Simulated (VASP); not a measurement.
# Ni5C2 in VASP: further runs, part 2 of 2

VASP 6.6.1. Earlier steps stand in the parts before.

### 3 Single point, optB86b-vdW, collinear spin, ferromagnetic start

The input, INCAR:

```
  AGGAC = 0.0
  ALGO = Normal
  EDIFF = 1E-6
  ENCUT = 520
  GGA = MK
  ISIF = 2
  ISMEAR = -1
  ISPIN = 2
  LASPH = T
  LCHARG = T
  LELF = T
  LMAXMIX = 4
  LORBIT = 11
  LREAL = F
  LUSE_VDW = T
  LVACPOTAV = T
  LVHAR = T
  LWAVE = F
  MAGMOM = 1 1 1 1 1 0 0
  NBANDS = 42
  NELM = 150
  PARAM1 = 0.1234
  PARAM2 = 1.0
  PREC = Accurate
  SIGMA = 0.05
```

The input, KPOINTS:

```
k-points
0
Gamma
  12 12 1
```

The input, POSCAR:

```
Ni5C2
1.0
    2.4920000000      0.0000000000      0.0000000000
   -1.2460000000      2.1581353062      0.0000000000
    0.0000000000      0.0000000000     24.3360000000
Ni C
5 2
Direct
    0.0000000000      0.0000000000      0.2670940171
    0.3333333333      0.6666666667      0.3506738988
    0.6666666667      0.3333333333      0.4342537804
    0.0000000000      0.0000000000      0.5178336621
    0.3333333333      0.6666666667      0.6014135437
    0.3333333333      0.6666666667      0.7329059829
    0.6666666667      0.3333333333      0.7329059829
```

Potentials or basis: VASP PAW PBE potentials, release 64 (Ni, C).

Run with:

```
cat potpaw_PBE.64/Ni/POTCAR potpaw_PBE.64/C/POTCAR > POTCAR
mpirun -np 1 vasp_std > vasp.out
```

OUTCAR:

```text
EDIFF = 1E-6
   ENCUT = 520
   GGA = MK
   ISIF = 2
   ISMEAR = -1
   ISPIN = 2
   LASPH = T
   LORBIT = 11
   LREAL = F
   NELM = 150
   PREC = Accurate

 ion  position               nearest neighbor table
   1  0.000  0.000  0.267-   2 2.49   2 2.49   2 2.49
   2  0.333  0.667  0.351-   3 2.49   3 2.49   3 2.49   1 2.49   1 2.49   1 2.49
   3  0.667  0.333  0.434-   2 2.49   2 2.49   2 2.49   4 2.49   4 2.49   4 2.49
   4  0.000  0.000  0.518-   5 2.49   5 2.49   5 2.49   3 2.49   3 2.49   3 2.49
   5  0.333  0.667  0.601-   4 2.49   4 2.49   4 2.49
   6  0.333  0.667  0.733-   7 1.44   7 1.44   7 1.44
   7  0.667  0.333  0.733-   6 1.44   6 1.44   6 1.44

  LATTYP: Found a hexagonal cell.
 ALAT       =     2.4920000000
 C/A-ratio  =     9.7656500803

  Lattice vectors:

 A1 = (   2.4920000000,   0.0000000000,   0.0000000000)
 A2 = (  -1.2460000000,   2.1581353062,   0.0000000000)
 A3 = (   0.0000000000,   0.0000000000,  24.3360000000)

Analysis of symmetry for initial positions (statically):
=====================================================================
 Subroutine PRICEL returns:
 Original cell was already a primitive cell.

 Routine SETGRP: Setting up the symmetry group for a
 hexagonal supercell.

 Subroutine GETGRP returns: Found  6 space group operations
 (whereof  6 operations were pure point group operations)
 out of a pool of 24 trial point group operations.

The static configuration has the point symmetry C_3v.

Analysis of symmetry for dynamics (positions and initial velocities):
=====================================================================
 Subroutine PRICEL returns:
 Original cell was already a primitive cell.

 Routine SETGRP: Setting up the symmetry group for a
 hexagonal supercell.

[... 182 lines left out ...]
  band No.  band energies     occupation
      1     -16.9547      1.00000
      2      -6.3290      1.00000
      3      -5.5316      1.00000
      4      -5.1771      1.00000
      5      -4.0026      1.00000
      6      -2.8456      1.00000
[... 825 lines left out ...]
     40      10.3403      0.00000
     41      11.5406      0.00000
 Fermi energy:         2.2981496388

 spin component 2

 k-point     1 :       0.0000    0.0000    0.0000
  band No.  band energies     occupation
      1     -16.9519      1.00000
      2      -6.3470      1.00000
      3      -5.5404      1.00000
      4      -5.1810      1.00000
      5      -3.9829      1.00000
      6      -2.6797      1.00000
[... 825 lines left out ...]
     40      10.5272      0.00000
     41      11.6991      0.00000
 [bands above 41 left out]

------------------------ aborting loop because EDIFF is reached ----------------------------------------

  FORCE on cell =-STRESS in cart. coord.  units (eV):
  Direction    XX          YY          ZZ          XY          YZ          ZX
  --------------------------------------------------------------------------------------
  -------------------------------------------------------------------------------------
  Total       -4.7136233     -4.7136233     -2.3266071      0.0000000      0.0000000      0.0000000
  in kB      -57.7018250    -57.7018250    -28.4811637      0.0000000      0.0000000      0.0000000
  external PRESSURE =     -47.9616046 kB  Pullay stress =       0.0000000 kB

 VOLUME and BASIS-vectors are now :
 -----------------------------------------------------------------------------
  energy-cutoff  :      520.00
  volume of cell :      130.88
      direct lattice vectors                 reciprocal lattice vectors
     2.492000000  0.000000000  0.000000000     0.401284109  0.231681488  0.000000000
    -1.246000000  2.158135306  0.000000000     0.000000000  0.463362977  0.000000000
     0.000000000  0.000000000 24.336000000     0.000000000  0.000000000  0.041091387

 POSITION                                       TOTAL-FORCE (eV/Angst)
 -----------------------------------------------------------------------------------
      0.00000      0.00000      6.50000         0.000000      0.000000      0.324882
     -0.00000      1.43876      8.53400        -0.000000      0.000000     -0.112181
      1.24600      0.71938     10.56800         0.000000      0.000000      0.006459
      0.00000      0.00000     12.60200         0.000000     -0.000000      0.104522
     -0.00000      1.43876     14.63600         0.000000     -0.000000     -0.289240
     -0.00000      1.43876     17.83600        -0.000000      0.000000     -0.041154
      1.24600      0.71938     17.83600         0.000000      0.000000      0.006710
 -----------------------------------------------------------------------------------
    total drift:                                0.000002     -0.000001      0.002329

  FREE ENERGIE OF THE ION-ELECTRON SYSTEM (eV)
  ---------------------------------------------------
  free  energy   TOTEN  =       -29.1723099972 eV

  energy  without entropy=      -29.0922837068  energy(sigma->0) =      -29.13229685

Total vdW correction in eV:     10.6432509

 total charge

# of ion       s       p       d       tot
------------------------------------------
    1        0.488   0.374   8.315   9.177
    2        0.493   0.488   8.325   9.306
    3        0.499   0.491   8.322   9.313
    4        0.493   0.488   8.325   9.305
    5        0.489   0.377   8.322   9.188
    6        0.854   1.755   0.000   2.609
    7        0.854   1.753   0.000   2.607
--------------------------------------------------
tot          4.170   5.726  41.608  51.504

 magnetization (x)

# of ion       s       p       d       tot
------------------------------------------
    1       -0.004  -0.022   0.699   0.673
    2       -0.007  -0.024   0.722   0.690
    3       -0.005  -0.023   0.693   0.665
    4       -0.007  -0.024   0.722   0.691
    5       -0.004  -0.022   0.689   0.663
    6       -0.000  -0.002   0.000  -0.002
    7        0.000   0.005   0.000   0.005
--------------------------------------------------
tot         -0.028  -0.112   3.525   3.385
```

OSZICAR:

```text
N       E                     dE             d eps       ncg     rms          rms(c)
DAV:   1     0.475558426998E+03    0.47556E+03   -0.25757E+04  3192   0.159E+03
DAV:   2     0.182878715499E+02   -0.45727E+03   -0.42425E+03  3268   0.350E+02
DAV:   3    -0.336566013339E+02   -0.51944E+02   -0.48437E+02  3792   0.141E+02
[... 37 lines left out ...]
DAV:  41    -0.291723021662E+02   -0.51691E-05   -0.10136E-06  2486   0.625E-03    0.393E-03
DAV:  42    -0.291723042417E+02   -0.20754E-05   -0.35765E-07  2242   0.527E-03    0.226E-03
DAV:  43    -0.291723054988E+02   -0.12572E-05   -0.16880E-07  2104   0.225E-03    0.224E-03
DAV:  44    -0.291723078870E+02   -0.23882E-05   -0.29425E-07  2190   0.238E-03    0.266E-03
DAV:  45    -0.291723090642E+02   -0.11772E-05   -0.13691E-07  2212   0.211E-03    0.186E-03
DAV:  46    -0.291723099972E+02   -0.93300E-06   -0.89945E-08  2134   0.122E-03
   1 F= -.29172310E+02 E0= -.29132297E+02  d E =-.800263E-01  mag=     3.3302
```

Run time: 11 min. Hardware: 1 thread of Intel Xeon 6975P-C (Granite Rapids), shared host; peak memory 0.8 GiB.

What came out:

```yaml
Free_energy: -29.1723 eV
Largest_force: 0.325 eV/Å
Net_moment: 3.33 μB per cell
Site_moments: Ni +0.67, +0.69, +0.66 (each value once); C -0.00, +0.01 μB
Valence_electrons_inside_the_program's_atomic_spheres: Ni 9.18, 9.31, 9.30, 9.19 (each value once); C 2.61
```

Forces in eV/Å, atoms in the order of the input:
```
Ni   0.000  0.000  0.325
Ni   0.000  0.000 -0.112
Ni   0.000  0.000  0.006
Ni   0.000  0.000  0.105
Ni   0.000  0.000 -0.289
C    0.000  0.000 -0.041
C    0.000  0.000  0.007
```

Levels at points of the mesh, in eV from the Fermi level:
Spin up:
```tsv
k point	band 27	band 28	band 29	band 30	band 31	band 32	band 33	band 34	band 35	band 36
(0.00, 0.00, 0.00)	-1.23	-0.99	-0.99	-0.70	-0.70	-0.61	-0.61	-0.32	0.37	3.39
(0.50, 0.00, 0.00)	-0.52	-0.38	-0.37	0.47	1.34	1.77	2.31	2.61	2.65	5.90
```
Spin down:
| k point | band 24 | band 25 | band 26 | band 27 | band 28 | band 29 |
| --- | --- | --- | --- | --- | --- | --- |
| (0.00, 0.00, 0.00) | -0.66 | -0.66 | -0.56 | -0.56 | -0.32 | -0.32 |
| (0.50, 0.00, 0.00) | 0.17 | 0.22 | 0.22 | 0.30 | 0.42 | 0.43 |

Caveat: the PAW data sets were made with another functional, which shifts forces and pressure a little.

### 4 Single point, rev-vdW-DF2, collinear spin, ferromagnetic start

Changes to INCAR since step 3:

```diff
@@ -22,4 +22,5 @@
   PARAM1 = 0.1234
-  PARAM2 = 1.0
+  PARAM2 = 0.711357
   PREC = Accurate
   SIGMA = 0.05
+  ZAB_VDW = -1.8867
```

KPOINTS is that of step 3.

POSCAR is that of step 3.

Run with:

```
cat potpaw_PBE.64/Ni/POTCAR potpaw_PBE.64/C/POTCAR > POTCAR
mpirun -np 1 vasp_std > vasp.out
```

It took 11 min on 1 thread of Intel Xeon 6975P-C (Granite Rapids), shared host; peak memory 0.8 GiB.

The run converged. Its results:

| Item | Value |
| --- | --- |
| Free energy | -30.8321 eV |
| Largest force | 0.304 eV/Å |
| Net moment | 3.31 μB per cell |
| Site moments | Ni +0.67, +0.69, +0.66 (each value once); C -0.00, +0.01 μB |
| Valence electrons inside the program's atomic spheres | Ni 9.18, 9.31, 9.19 (each value once); C 2.61 |

Forces in eV/Å, atoms in the order of the input:
```
Ni   0.000  0.000  0.304
Ni   0.000  0.000 -0.109
Ni   0.000  0.000  0.006
Ni   0.000  0.000  0.102
Ni   0.000  0.000 -0.278
C    0.000  0.000 -0.038
C    0.000  0.000  0.012
```

Levels at points of the mesh, in eV from the Fermi level:
Spin up:
```tsv
k point	band 26	band 27	band 28	band 29	band 30	band 31	band 32	band 33	band 34	band 35
(0.00, 0.00, 0.00)	-1.23	-1.23	-0.99	-0.99	-0.69	-0.69	-0.60	-0.60	-0.32	0.37
(0.50, 0.00, 0.00)	-0.57	-0.52	-0.37	-0.37	0.48	1.35	1.78	2.32	2.62	2.65
```
Spin down:
```
           k point  band 24  band 25  band 26  band 27  band 28  band 29
(0.00, 0.00, 0.00)    -0.66    -0.66    -0.56    -0.56    -0.32    -0.32
(0.50, 0.00, 0.00)     0.16     0.21     0.22     0.30     0.42     0.43
```

Caveat: the PAW data sets were made with another functional, which shifts forces and pressure a little.

### 5 Summary

```tsv
level	gap on the mesh (eV)	moment (μB)	largest force (eV/Å)
optB88-vdW	none	3.26	0.20
optB86b-vdW	none	3.33	0.32
rev-vdW-DF2	none	3.31	0.30
```

Alike in all rows: task single point; potentials or basis VASP PAW PBE potentials, release 64 (Ni, C); spin collinear, ferromagnetic start; cell as given; k mesh 12 × 12 × 1; cutoff (eV) 520; smearing fermi-dirac 0.05 eV.

Caveats: the PAW data sets were made with another functional, which shifts forces and pressure a little.

Total energies depend on the potentials used, so only differences within one code and one set of settings carry meaning.
